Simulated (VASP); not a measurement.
# AlRu (Pm-3m) in VASP: notebook

Runs on AlRu. Level: LDA. Tasks: single point.

Everything below comes from runs of VASP 6.6.1. Logs are shortened: lines on timing, memory, paths and dates and some standing lists are left out, and cuts for length are marked.

### Step 1. The cell of the first run

It takes space group Pm-3m (No. 221, cubic). The conventional cell has a = 2.983 Å, b = 2.983 Å, c = 2.983 Å, α = 90.00°, β = 90.00°, γ = 90.00°. Within 3.4 Å of Al (site symmetry m-3m) lie 8 Ru at 2.58 Å and 6 Al at 2.98 Å. Ru (site symmetry m-3m) has 8 Al at 2.58 Å and 6 Ru at 2.98 Å within 3.4 Å.

### Step 2. Single point, LDA (13.27 Å³/atom)

The input, INCAR:

```
SYSTEM = AlRu
PREC = Accurate ; ENCUT = 500
EDIFF = 1E-6 ; ISMEAR = 0
SIGMA = 0.1 ; LREAL = .FALSE.
LASPH = .TRUE. ; NELM = 120
ALGO = Normal ; ISIF = 2
LWAVE = .FALSE. ; LCHARG = .FALSE.
NBANDS = 16 ; GGA_COMPAT = .FALSE.
```

The input, KPOINTS:

```
regular mesh
0
G
  14 14 14
  0 0 0
```

The input, POSCAR:

```
AlRu
1.0
    2.9831426350      0.0000000000      0.0000000000
    0.0000000000      2.9831426350      0.0000000000
    0.0000000000      0.0000000000      2.9831426350
Al Ru
1 1
Direct
    0.0000000000      0.0000000000      0.0000000000
    0.5000000000      0.5000000000      0.5000000000
```

Potentials or basis: VASP PAW LDA potentials, release 64 (Al, Ru_pv).

Launch:

```
> cat potpaw_LDA.64/Al/POTCAR potpaw_LDA.64/Ru_pv/POTCAR > POTCAR
> mpirun -np 1 vasp_std > vasp.out
```

OUTCAR:

```text
SYSTEM = AlRu
   PREC = Accurate
   ENCUT = 500
   EDIFF = 1E-6
   ISMEAR = 0
   LREAL = .FALSE.
   LASPH = .TRUE.
   NELM = 120
   ISIF = 2

 ion  position               nearest neighbor table
   1  0.000  0.000  0.000-   2 2.58   2 2.58   2 2.58   2 2.58   2 2.58   2 2.58   2 2.58   2 2.58

   2  0.500  0.500  0.500-   1 2.58   1 2.58   1 2.58   1 2.58   1 2.58   1 2.58   1 2.58   1 2.58

  LATTYP: Found a simple cubic cell.
 ALAT       =     2.9831426350

  Lattice vectors:

 A1 = (   2.9831426350,   0.0000000000,   0.0000000000)
 A2 = (   0.0000000000,   2.9831426350,   0.0000000000)
 A3 = (   0.0000000000,   0.0000000000,   2.9831426350)

Analysis of symmetry for initial positions (statically):
=====================================================================
 Subroutine PRICEL returns:
 Original cell was already a primitive cell.

 Routine SETGRP: Setting up the symmetry group for a
 simple cubic supercell.

 Subroutine GETGRP returns: Found 48 space group operations
 (whereof 48 operations were pure point group operations)
 out of a pool of 48 trial point group operations.

The static configuration has the point symmetry O_h .

Analysis of symmetry for dynamics (positions and initial velocities):
=====================================================================
 Subroutine PRICEL returns:
 Original cell was already a primitive cell.

 Routine SETGRP: Setting up the symmetry group for a
 simple cubic supercell.

 Subroutine GETGRP returns: Found 48 space group operations
 (whereof 48 operations were pure point group operations)
 out of a pool of 48 trial point group operations.

The dynamic configuration has the point symmetry O_h .

 Subroutine INISYM returns: Found 48 space group operations
 (whereof 48 operations are pure point group operations),
 and found     1 'primitive' translations

----------------------------------------------------------------------------------------

                                     Primitive cell

  volume of cell :      26.5474

  direct lattice vectors                    reciprocal lattice vectors
     2.983142635  0.000000000  0.000000000     0.335216958  0.000000000  0.000000000
     0.000000000  2.983142635  0.000000000     0.000000000  0.335216958  0.000000000
     0.000000000  0.000000000  2.983142635     0.000000000  0.000000000  0.335216958

  length of vectors
     2.983142635  2.983142635  2.983142635     0.335216958  0.335216958  0.335216958

  position of ions in fractional coordinates (direct lattice)
     0.000000000  0.000000000  0.000000000
     0.500000000  0.500000000  0.500000000

  ion indices of the primitive-cell ions
   primitive index   ion index
                 1           1
                 2           2

----------------------------------------------------------------------------------------

 KPOINTS: regular mesh

Automatic generation of k-mesh.
 Grid dimensions read from file:
 generate k-points for:   14   14   14

 Generating k-lattice:

  Cartesian coordinates                     Fractional coordinates (reciprocal lattice)
     0.023944068  0.000000000  0.000000000     0.071428571  0.000000000  0.000000000
     0.000000000  0.023944068  0.000000000     0.000000000  0.071428571  0.000000000
     0.000000000  0.000000000  0.023944068     0.000000000  0.000000000  0.071428571

  Length of vectors
     0.023944068  0.023944068  0.023944068

  Shift w.r.t. Gamma in fractional coordinates (k-lattice)
     0.000000000  0.000000000  0.000000000

 Subroutine IBZKPT returns following result:
 ===========================================

 Found    120 irreducible k-points:

 Following reciprocal coordinates:
            Coordinates               Weight
  0.000000  0.000000  0.000000      1.000000
  0.071429  0.000000  0.000000      6.000000
  0.142857  0.000000  0.000000      6.000000
  0.214286  0.000000  0.000000      6.000000
  0.285714  0.000000  0.000000      6.000000
  0.357143  0.000000  0.000000      6.000000
[... 16 lines left out ...]
  0.285714  0.214286  0.000000     24.000000
  0.357143  0.214286  0.000000     24.000000
 [... further k-points ...]
   k-points           NKPTS =    120   k-points in BZ     NKDIM =    120   number of bands    NBANDS=     16
   number of dos      NEDOS =    301   number of ions     NIONS =      2
   total plane-waves  NPLWV =  13824
   dimension x,y,z NGX =    24 NGY =   24 NGZ =   24
   dimension x,y,z NGXF=    48 NGYF=   48 NGZF=   48
   ions per type =               1   1
   NGX,Y,Z   is equivalent  to a cutoff of  13.37, 13.37, 13.37 a.u.
   NGXF,Y,Z  is equivalent  to a cutoff of  26.75, 26.75, 26.75 a.u.
 SYSTEM =  AlRu
   PREC   = accura    normal or accurate (medium, high low for compatibility)
   ISTART =      0    job   : 0-new  1-cont  2-samecut
   ICHARG =      2    charge: 1-file 2-atom 10-const
   ISPIN  =      1    spin polarized calculation?
   LNONCOLLINEAR =      F non collinear calculations
   LSORBIT =      F    spin-orbit coupling
   LASPH  =      T    aspherical Exc in radial PAW
   ENCUT  =  500.0 eV  36.75 Ry    6.06 a.u.   5.44  5.44  5.44*2*pi/ulx,y,z
   NELM   =    120;   NELMIN=  2; NELMDL= -5     # of ELM steps
   EDIFF  = 0.1E-05   stopping-criterion for ELM
   LREAL  =      F    real-space projection
   EDIFFG = 0.1E-04   stopping-criterion for IOM
   NSW    =      0    number of steps for IOM
   IBRION =     -1    ionic relax: 0-MD 1-quasi-New 2-CG
   NFREE  =      0    steps in history (QN), initial steepest desc. (CG)
   ISIF   =      2    stress and relaxation
   ISYM   =      2    0-nonsym 1-usesym 2-fastsym
   POTIM  = 0.5000    time-step for ionic-motion
   TEBEG  =    0.0;   TEEND  =   0.0 temperature during run
   PSTRESS=    0.0 pullay stress
   NELECT =      17.0000    total number of electrons
   NUPDOWN=      -1.0000    fix difference up-down
   EMIN   =  10.00;   EMAX   =-10.00  energy-range for DOS
   EFERMI =   0.00;   METHOD = LEGACY
   ISMEAR =     0;   SIGMA  =   0.10  broadening in eV -4-tet -1-fermi 0-gaus
   EFERMI_NEDOS =   21; number of points for ismear=-14 and -15
   IALGO  =     38    algorithm
   IMIX   =      4    mixing-type and parameters
     AMIX     =   0.40;   BMIX     =  1.00
     AMIX_MAG =   1.60;   BMIX_MAG =  1.00
  volume/ion in A,a.u.               =      13.27        89.58
  Fermi-wavevector in a.u.,A,eV,Ry     =   1.411076  2.666547 27.091049  1.991136
  Thomas-Fermi vector in A             =   2.532965
   LORBIT       =      0    0 simple, 1 ext, 2 COOP (PROOUT), +10 PAW based schemes
   GGA     = CA    functional components
   LHFCALC =     F    Hartree Fock is set to
   AEXX    =    0.0000 exact exchange contribution
   IVDW    =     0    specifies the selected vdW correction
   LEPSILON=     F    determine dielectric tensor
   LRPA    =     F    only Hartree local field effects (RPA)
 non-spin polarized calculation
 Gauss-broadening in eV      SIGMA  =   0.10
  energy-cutoff  :      500.00
  volume of cell :       26.55
 maximum number of plane-waves:       695
 NGX is ok and might be reduce to    24

 number of electron      16.9999995 magnetization

 Free energy of the ion-electron system (eV)
  ---------------------------------------------------
  ext. energy  EPLUGINS =         0.00000000
  ---------------------------------------------------
  free energy    TOTEN  =       -16.16837279 eV

  energy without entropy =      -16.15899434  energy(sigma->0) =      -16.16368357

 E-fermi :  10.6321     XC(G=0): -12.8366

 val. band max:       10.6303782348   @ k =   0.5000   0.2857   0.1429
 cond. band min:      10.6390670611   @ k =   0.1429   0.0714   0.0714
 fundamental gap:      0.0086888263
 Fermi energy:        10.6320569632

 k-point     1 :       0.0000    0.0000    0.0000
  band No.  band energies     occupation
      1     -30.9365      2.00000
      2     -30.9365      2.00000
      3     -30.9365      2.00000
      4       0.9248      2.00000
      5       6.9968      2.00000
      6       6.9968      2.00000
[... 8 lines left out ...]
     15      22.3079      0.00000
     16      25.6991      0.00000

 k-point     2 :       0.0714    0.0000    0.0000
  band No.  band energies     occupation
      1     -30.9475      2.00000
      2     -30.9355      2.00000
      3     -30.9355      2.00000
      4       1.0237      2.00000
      5       7.0314      2.00000
      6       7.0332      2.00000
[... 8 lines left out ...]
     15      22.3082      0.00000
     16      26.0080      0.00000

 k-point     3 :       0.1429    0.0000    0.0000
  band No.  band energies     occupation
      1     -30.9784      2.00000
      2     -30.9329      2.00000
      3     -30.9329      2.00000
      4       1.3158      2.00000
      5       7.1143      2.00000
      6       7.1306      2.00000
[... 8 lines left out ...]
     15      22.7771      0.00000
     16      26.9869      0.00000

 k-point     4 :       0.2143    0.0000    0.0000
  band No.  band energies     occupation
      1     -31.0228      2.00000
      2     -30.9292      2.00000
      3     -30.9292      2.00000
      4       1.7875      2.00000
      5       7.1521      2.00000
      6       7.2806      2.00000
[... 8 lines left out ...]
     15      23.2967      0.00000
     16      27.7863      0.00000

 k-point     5 :       0.2857    0.0000    0.0000
  band No.  band energies     occupation
      1     -31.0718      2.00000
      2     -30.9250      2.00000
      3     -30.9250      2.00000
      4       2.4175      2.00000
      5       7.0057      2.00000
      6       7.4574      2.00000
[... 8 lines left out ...]
     15      23.6305      0.00000
     16      26.4636      0.00000

 k-point     6 :       0.3571    0.0000    0.0000
  band No.  band energies     occupation
      1     -31.1157      2.00000
      2     -30.9212      2.00000
      3     -30.9212      2.00000
      4       3.1775      2.00000
      5       6.5618      2.00000
      6       7.6276      2.00000
[... 8 lines left out ...]
     15      23.8241      0.00000
     16      25.1819      0.00000

 k-point     7 :       0.4286    0.0000    0.0000
  band No.  band energies     occupation
      1     -31.1459      2.00000
      2     -30.9186      2.00000
      3     -30.9186      2.00000
      4       4.0263      2.00000
      5       5.8498      2.00000
      6       7.7523      2.00000
[... 8 lines left out ...]
     15      23.9005      0.00000
     16      24.0275      0.00000

 k-point     8 :       0.5000    0.0000    0.0000
  band No.  band energies     occupation
      1     -31.1566      2.00000
      2     -30.9177      2.00000
      3     -30.9177      2.00000
      4       4.7525      2.00000
      5       5.1559      2.00000
      6       7.7983      2.00000
[... 8 lines left out ...]
     15      23.3869      0.00000
     16      23.3869      0.00000

 k-point     9 :       0.0714    0.0714    0.0000
  band No.  band energies     occupation
      1     -30.9471      2.00000
      2     -30.9461      2.00000
      3     -30.9346      2.00000
      4       1.1219      2.00000
      5       7.0652      2.00000
      6       7.0719      2.00000
[... 8 lines left out ...]
     15      22.3082      0.00000
     16      26.2880      0.00000
[... 172 lines left out ...]
 k-point    19 :       0.3571    0.1429    0.0000
  band No.  band energies     occupation
      1     -31.1108      2.00000
      2     -30.9617      2.00000
      3     -30.9177      2.00000
      4       3.4720      2.00000
      5       6.6308      2.00000
      6       7.8083      2.00000
[... 8 lines left out ...]
     15      23.7683      0.00000
     16      25.0087      0.00000

 k-point    20 :       0.4286    0.1429    0.0000
  band No.  band energies     occupation
      1     -31.1407      2.00000
      2     -30.9589      2.00000
      3     -30.9150      2.00000
      4       4.2753      2.00000
      5       5.9313      2.00000
      6       7.9561      2.00000
[... 8 lines left out ...]
     15      22.6132      0.00000
     16      23.8695      0.00000

 k-point    21 :       0.5000    0.1429    0.0000
  band No.  band energies     occupation
      1     -31.1513      2.00000
      2     -30.9578      2.00000
      3     -30.9141      2.00000
      4       5.0598      2.00000
      5       5.1740      2.00000
      6       8.0163      2.00000
[... 8 lines left out ...]
     15      22.6257      0.00000
     16      22.9282      0.00000

 k-point    22 :       0.2143    0.2143    0.0000
  band No.  band energies     occupation
      1     -31.0166      2.00000
      2     -31.0116      2.00000
      3     -30.9218      2.00000
      4       2.5760      2.00000
      5       7.2817      2.00000
      6       7.6518      2.00000
[... 8 lines left out ...]
     15      25.2853      0.00000
     16      25.4352      0.00000

 k-point    23 :       0.2857    0.2143    0.0000
  band No.  band energies     occupation
      1     -31.0624      2.00000
      2     -31.0090      2.00000
      3     -30.9176      2.00000
      4       3.1356      2.00000
      5       7.1011      2.00000
      6       7.8538      2.00000
[... 8 lines left out ...]
     15      24.3215      0.00000
     16      25.9021      0.00000

 k-point    24 :       0.3571    0.2143    0.0000
  band No.  band energies     occupation
      1     -31.1055      2.00000
      2     -31.0046      2.00000
      3     -30.9138      2.00000
      4       3.7889      2.00000
      5       6.6684      2.00000
      6       8.0419      2.00000
[... 8 lines left out ...]
     15      23.2050      0.00000
     16      24.9677      0.00000

 [... further k-points ...]

------------------------ aborting loop because EDIFF is reached ----------------------------------------

  FORCE on cell =-STRESS in cart. coord.  units (eV):
  Direction    XX          YY          ZZ          XY          YZ          ZX
  --------------------------------------------------------------------------------------
  -------------------------------------------------------------------------------------
  Total       -0.9782200     -0.9782200     -0.9782200     -0.0000000     -0.0000000     -0.0000000
  in kB      -59.0371035    -59.0371035    -59.0371035     -0.0000000     -0.0000000     -0.0000000
  external PRESSURE =     -59.0371035 kB  Pullay stress =       0.0000000 kB

 VOLUME and BASIS-vectors are now :
 -----------------------------------------------------------------------------
  energy-cutoff  :      500.00
  volume of cell :       26.55
      direct lattice vectors                 reciprocal lattice vectors
     2.983142635  0.000000000  0.000000000     0.335216958  0.000000000  0.000000000
     0.000000000  2.983142635  0.000000000     0.000000000  0.335216958  0.000000000
     0.000000000  0.000000000  2.983142635     0.000000000  0.000000000  0.335216958

 POSITION                                       TOTAL-FORCE (eV/Angst)
 -----------------------------------------------------------------------------------
      0.00000      0.00000      0.00000         0.000000      0.000000      0.000000
      1.49157      1.49157      1.49157         0.000000      0.000000      0.000000
 -----------------------------------------------------------------------------------
    total drift:                                0.000000     -0.000000     -0.000000

  FREE ENERGIE OF THE ION-ELECTRON SYSTEM (eV)
  ---------------------------------------------------
  free  energy   TOTEN  =       -16.1683727930 eV

  energy  without entropy=      -16.1589943409  energy(sigma->0) =      -16.16368357
```

It took 19 s on 1 thread of Intel Xeon (Emerald Rapids), shared host; peak memory 0.16 GiB.

What came out:

```yaml
Free_energy: -16.1684 eV
Pressure: -5.9 GPa
Band_gap_on_the_k_mesh: zero (an odd number of electrons rules out a gap without spin polarisation)
```

Caveat: the cell stands under tension.

### Step 3. Single point, LDA (14.05 Å³/atom)

This run uses another cell than the first one, of 14.05 Å³/atom.

The input, INCAR:

```
  PREC = Accurate
  ENCUT = 500
  EDIFF = 1E-6
  ISMEAR = 0
  SIGMA = 0.1
  LREAL = F
  LASPH = T
  NELM = 120
  ALGO = Normal
  ISIF = 2
  LWAVE = F
  LCHARG = T
  LELF = T
  LVHAR = T
  NBANDS = 16
  GGA_COMPAT = F
```

The input, KPOINTS:

```
regular mesh
0
Gamma
  14 14 14
```

The input, POSCAR:

```
AlRu
1.0
    3.0399780197      0.0000000000      0.0000000000
    0.0000000000      3.0399780197      0.0000000000
    0.0000000000      0.0000000000      3.0399780197
Al Ru
1 1
Direct
    0.0000000000      0.0000000000      0.0000000000
    0.5000000000      0.5000000000      0.5000000000
```

Potentials or basis: VASP PAW LDA potentials, release 64 (Al, Ru_pv).

Launch:

```
> cat potpaw_LDA.64/Al/POTCAR potpaw_LDA.64/Ru_pv/POTCAR > POTCAR
> mpirun -np 1 vasp_std > vasp.out
```

Wall time 24 s (1 thread of Intel Xeon 8481C, shared host); peak memory 0.16 GiB.

The run converged. Its results:

```
Free energy            : -16.0601 eV
Pressure               : -16.1 GPa
Band gap on the k mesh : zero (an odd number of electrons rules out a gap without spin polarisation)
```

Levels at points of the mesh, in eV from the Fermi level:
| k point | band 6 | band 7 | band 8 | band 9 | band 10 | band 11 | band 12 | band 13 |
| --- | --- | --- | --- | --- | --- | --- | --- | --- |
| (0.00, 0.00, 0.00) | -3.34 | 0.17 | 0.17 | 0.17 | 5.80 | 5.80 | 5.80 | 10.76 |
| (0.50, 0.00, 0.00) | -2.60 | -1.50 | -1.50 | 0.41 | 2.10 | 7.53 | 10.74 | 10.74 |
| (0.50, 0.50, 0.00) | -1.30 | -1.30 | -1.07 | -1.07 | 1.40 | 4.95 | 5.74 | 10.09 |
| (0.50, 0.50, 0.50) | -4.36 | 1.48 | 1.48 | 2.19 | 4.02 | 4.02 | 4.02 | 8.13 |

Caveat: the cell stands under tension.
